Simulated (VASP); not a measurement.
**Be2B3: relaxation of cell and atoms with PBE**

Be2B3:

```
Be B
1.0
     2.92796    0.00000    0.00000
    -1.46398    2.53569    0.00000
     0.00000    0.00000    4.55544
Be B
2 3
Direct
  0.33333 0.66667 0.24500
  0.66667 0.33333 0.75500
  0.00000 0.00000 0.00000
  0.33333 0.66667 0.64500
  0.66667 0.33333 0.35500
```

```json
{
  "Program": "VASP 6.6.1",
  "Task": "relaxation of cell and atoms",
  "Functional": "PBE",
  "Potentials or basis": "VASP PAW PBE potentials, release 64 (Be, B)",
  "Cutoff": "600 eV",
  "k mesh": "6 × 6 × 4",
  "Occupations": "gaussian, width 0.1 eV",
  "Spin": "no spin polarisation",
  "Dipole correction": "no",
  "Further INCAR settings": "ALGO = Normal; EDIFF = 1e-07; IBRION = 2; EDIFFG = -0.04; NSW = 90; ISIF = 3"
}
```

```json
{
  "Relaxed volume": "8.07 Å³/atom",
  "Relaxed cell": "a = 3.100 Å, b = 3.100 Å, c = 4.846 Å, α = 90.00°, β = 90.00°, γ = 120.00°",
  "Space group after relaxing (to 0.1 Å)": "P-3m1 (No. 164)",
  "Energy gained by relaxing": "493.9 meV/atom",
  "Ionic steps": "47",
  "Pressure after relaxing": "0.0 GPa",
  "Largest force after relaxing": "0.009 eV/Å",
  "Band gap on the k mesh": "zero (an odd number of electrons rules out a gap without spin polarisation)"
}
```

Forces in eV/Å, atoms in the order of the input:
```
Be   0.000  0.000  0.007
Be   0.000  0.000 -0.007
B    0.000  0.000  0.000
B    0.000  0.000 -0.009
B    0.000  0.000  0.009
```

Stress tensor (GPa, compression positive):
```
 0.09  0.00  0.00
 0.00  0.09  0.00
 0.00  0.00 -0.19
```

The path:
| step | energy change (eV) | largest force (eV/Å) | pressure (GPa) | volume (Å³) |
| --- | --- | --- | --- | --- |
| 1 | 0.0000 | 2.0159 | 26.60 | 33.82 |
| 3 | -1.2733 | 2.1801 | -5.61 | 38.87 |
| 5 | -1.7493 | 0.6861 | -10.15 | 38.30 |
| 7 | -1.7752 | 0.8497 | -10.38 | 38.16 |
| 9 | -1.9956 | 0.7809 | 1.32 | 35.13 |
| 11 | -2.0352 | 0.1581 | -0.15 | 35.35 |
| 13 | -2.0620 | 0.1168 | 0.35 | 35.35 |
| 15 | -2.0708 | 0.1263 | -0.08 | 35.57 |
| 17 | -2.0754 | 0.1008 | -0.47 | 35.82 |
| 19 | -2.0812 | 0.1892 | 0.28 | 36.14 |
| 21 | -2.0910 | 0.5955 | 3.32 | 36.76 |
| 23 | -2.0917 | 0.6728 | 4.32 | 36.90 |
| 25 | -2.0949 | 0.7007 | 4.56 | 36.98 |
| 27 | -2.1037 | 0.8118 | 5.74 | 37.34 |
| 29 | -2.1232 | 0.7929 | 5.36 | 37.57 |
| 31 | -2.1964 | 0.7052 | 4.06 | 38.62 |
| 33 | -2.1846 | 1.0570 | 0.81 | 42.85 |
| 35 | -2.2736 | 0.5499 | 2.48 | 40.69 |
| 37 | -2.3353 | 0.5055 | -1.09 | 41.33 |
| 39 | -2.3423 | 0.4652 | -2.84 | 41.65 |
| 41 | -2.4363 | 0.3913 | -0.30 | 40.63 |
| 43 | -2.4664 | 0.0983 | 1.80 | 39.94 |
| 45 | -2.4690 | 0.0545 | -0.13 | 40.36 |
| 47 | -2.4694 | 0.0091 | 0.00 | 40.33 |

Final structure:
```xyz
5
Lattice="3.0998 0.0000 0.0000 -1.5499 2.6845 0.0000 0.0000 0.0000 4.8459" Properties=species:S:1:pos:R:3 pbc="T T T"
Be    0.0000    1.7897    0.6252
Be    1.5499    0.8948    4.2207
B     0.0000    0.0000    0.0000
B     0.0000    1.7897    2.5590
B     1.5499    0.8948    2.2869
```

Levels at points of the mesh, in eV from the Fermi level:
```tsv
k point	band 3	band 4	band 5	band 6	band 7	band 8	band 9	band 10
(0.00, 0.00, 0.00)	-6.66	0.45	0.45	1.47	1.47	4.15	6.11	6.11
(0.50, 0.00, 0.00)	-5.01	-4.89	-2.80	-2.12	-1.59	0.13	4.52	4.56
(0.00, 0.00, 0.50)	-2.54	-0.07	0.61	0.61	1.67	1.67	5.06	5.06
(0.50, 0.00, 0.50)	-7.25	-6.50	-1.66	-1.63	0.41	1.52	2.44	5.64
```

It took 4.6 min on 1 thread of Intel Xeon 8481C, on a shared host, peak memory 0.15 GiB.

Caveat: the k points lie up to 0.39 Å⁻¹ apart in the final cell, too coarse for converged energies and pressures of a metal; the volume moved by over 15 % at a fixed basis, so the end points are rough; an odd number of electrons without spin polarisation forces a metal; a magnetic or distorted state may lie lower.
